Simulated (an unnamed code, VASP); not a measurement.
## Si4B in VASP and in the unnamed code

The input INCAR:

```
ALGO     = Normal         # electronic algorithm
EDIFF    = 1E-7           # SCF threshold, eV
EDIFFG   = -0.08          # ionic threshold
ENCUT    = 500            # plane-wave cutoff, eV
GGA      = PE             # functional
GGA_COMPAT= F            
IBRION   = 2              # ionic algorithm
ISIF     = 3              # what is computed and relaxed
ISMEAR   = 0              # smearing method
LASPH    = T              # aspherical terms in the spheres
LCHARG   = F              # write CHGCAR
LREAL    = F              # projectors in reciprocal space
LWAVE    = F              # write WAVECAR
NELM     = 120            # most SCF steps
NELMIN   = 4            
NSW      = 36             # ionic steps
PREC     = Accurate       # precision mode
SIGMA    = 0.2            # smearing width, eV
```

File KPOINTS:

```
k-points
0
Gamma
  5 5 5
```

Contents of POSCAR:

```
Si4B
1.0
   -2.5362331700      2.5362331700      2.5362331700
    2.5362331700     -2.5362331700      2.5362331700
    2.5362331700      2.5362331700     -2.5362331700
Si B
4 1
Direct
    0.5000000000      0.5000000000      0.5000000000
    0.5000000000      0.0000000000      0.0000000000
    0.0000000000      0.0000000000      0.5000000000
    0.0000000000      0.5000000000      0.0000000000
    0.0000000000      0.0000000000      0.0000000000
```

Input for the unnamed code:

```yaml
crystal:
  lattice:
    - [-2.53623317, 2.53623317, 2.53623317]
    - [2.53623317, -2.53623317, 2.53623317]
    - [2.53623317, 2.53623317, -2.53623317]
  atoms:
    - { symbol: Si, position: [0.5, 0.5, 0.5] }
    - { symbol: Si, position: [0.5, 0.0, 0.0] }
    - { symbol: Si, position: [0.0, 0.0, 0.5] }
    - { symbol: Si, position: [0.0, 0.5, 0.0] }
    - { symbol: B, position: [0.0, 0.0, 0.0] }
basis:
  ecutwfc: 420
kpoints:
  mp_grid: { grid: [5, 5, 5] }
hamiltonian:
  xc: pbe
scf:
  occupations: { method: gaussian, width: 0.2 }
  lower_state_search: "off"
output:
  forces: true
  stress: true
  eigenvalues: true
relax:
  adjacent_minimum: "off"
  f_tol: 0.08
  max_steps: 16
  cell: { stress_tol: 0.8 }
```

Alike in both runs: task relaxation of cell and atoms; functional PBE; k mesh 5 × 5 × 5; occupations gaussian, width 0.2 eV; no spin polarisation.

```csv
,VASP,unnamed code
version,VASP 6.6.1,unnamed code
potentials or method,"VASP PAW PBE potentials, release 64 (Si, B)","scalar-relativistic, plane waves, PAW"
plane-wave cutoff (eV),500,420
valence electrons in the cell,19,19
```

```tsv
	VASP	unnamed code	unnamed code less VASP
gap on the k mesh at the Fermi level, each at its own relaxed structure (eV)	none	none	-
relaxed volume (Å³/atom)	13.70	13.68	-0.016
relaxed length of the cell vector where the two differ most in proportion (Å)	4.464	4.463	-0.0017
```

A gap of «none» marks a metal or a gap that the smearing closes.

How long it took:

|  | VASP | unnamed code |
| --- | --- | --- |
| wall time | not given | 6.5 s |
| run on | 1 core | 1 thread |
| processor | Intel Xeon 8481C | Arm Neoverse N1 |
| launch command | `mpirun -np 1 vasp_std > vasp.out` | `dft run input.yaml --threads 1 --pin off --max-ram 2560MiB --backend cpu --events-out ev --progress --plain --runs-dir out` |

Each time is that of a single run on a host shared with other jobs, which can slow it. The unnamed code's time covers its whole relaxation, of 4 steps. The unnamed code was a development build.
